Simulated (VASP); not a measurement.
A run of VASP 6.6.1 is set up as follows.

INCAR

```
SYSTEM = O
ALGO = Normal ; EDIFF = 1E-6
ENCUT = 910 ; GGA = PS
GGA_COMPAT = .FALSE. ; ISIF = 2
ISMEAR = 0 ; ISPIN = 2
LASPH = .TRUE. ; LCHARG = .FALSE.
LORBIT = 11 ; LREAL = .FALSE.
LWAVE = .FALSE. ; MAGMOM = 1 1
NBANDS = 17 ; NELM = 200
NELMDL = -8 ; PREC = Accurate
SIGMA = 0.01
```

File KPOINTS:

```
k-points
0
G
  1 1 1
  0 0 0
```

Contents of POSCAR:

```
O
1.0
   10.0000000000      0.0000000000      0.0000000000
    0.0000000000     10.5000000000      0.0000000000
    0.0000000000      0.0000000000     11.0000000000
O
2
Direct
    0.5000000000      0.5000000000      0.4449587598
    0.5000000000      0.5000000000      0.5550412402
```

Potentials or basis: VASP PAW PBE potentials, release 64 (O_h).

Launch:

```sh
$ cat potpaw_PBE.64/O_h/POTCAR > POTCAR
$ mpirun -np 1 vasp_gam > vasp.out
```

(1) What does it give for the gap between the frontier levels?

(2) Estimate the largest force.

Answers

(1) 2.27 eV.

(2) 0.140 eV/Å.

Caveat: the PAW data sets were made with another functional, which shifts forces and pressure a little.

Time and hardware: the PBEsol single point behind this (2 atoms in its input) took 4.4 min of wall time on one MPI rank of Intel Xeon 6975P-C (Granite Rapids). The host was shared with other jobs, which can slow a run.
